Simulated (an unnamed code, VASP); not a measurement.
# Sr4GeN4 in VASP and in the unnamed code

```
Sr Ge N
1.0
     6.76664    0.00000    0.00000
     3.36944    6.00621    0.00000
     2.34158    0.00366    8.25059
Sr Ge N
8 2 8
Direct
  0.38295 0.20522 0.86702
  0.61705 0.79478 0.13298
  0.76314 0.27375 0.05614
  0.23686 0.72625 0.94386
  0.46394 0.27331 0.44354
  0.53606 0.72669 0.55646
  0.08772 0.79343 0.36733
  0.91228 0.20657 0.63267
  0.12433 0.25194 0.25002
  0.87567 0.74806 0.74998
  0.27688 0.03956 0.40858
  0.72312 0.96044 0.59142
  0.18253 0.03981 0.09192
  0.81747 0.96019 0.90808
  0.28893 0.41985 0.15997
  0.71107 0.58015 0.84003
  0.20735 0.57734 0.66028
  0.79265 0.42266 0.33972
```

Alike in both runs: functional PBE; k mesh 5 × 5 × 4; occupations fermi-dirac, width 0.02 eV; no spin polarisation.

The unnamed code relaxed the structure, and its values are those at the end. VASP's run is a single point on that final structure, the one shown.

|  | VASP | unnamed code |
| --- | --- | --- |
| version | VASP 6.6.1 | unnamed code |
| potentials or method | VASP PAW PBE potentials, release 64 (Sr_sv, Ge_d, N) | plane-wave PAW, scalar-relativistic |
| plane-wave cutoff (eV) | 520 | 420 |
| valence electrons in the cell | 148 | 148 |

|  | VASP | unnamed code | unnamed code less VASP |
| --- | --- | --- | --- |
| gap on the k mesh at the Fermi level (eV) | 0.98 | 0.98 | -0.001 |
| pressure (GPa) | 0.1 | -0.2 | -0.34 |
| rms of the force components (eV/Å) | 0.014 | 0.006 | -0.0082 |

The unnamed code's warnings: stress scf threshold loose.

How long it took:

|  | VASP | unnamed code |
| --- | --- | --- |
| wall time | not given | 5.2 min |
| run on | 4 cores (one MPI rank each) | 2 threads |
| processor | Intel Xeon Platinum 8375C (Ice Lake) | Arm Neoverse N1 |
| launch command | `mpirun -np 4 vasp_std > vasp.out` | `dft run input.yaml --threads 2 --pin off --max-ram 5120MiB --backend cpu --events-out ev --progress --plain --runs-dir out` |

Each run was timed once on a host shared with other jobs, which can slow it. The unnamed code's time covers its whole relaxation, of 3 steps. The unnamed code was a development build.
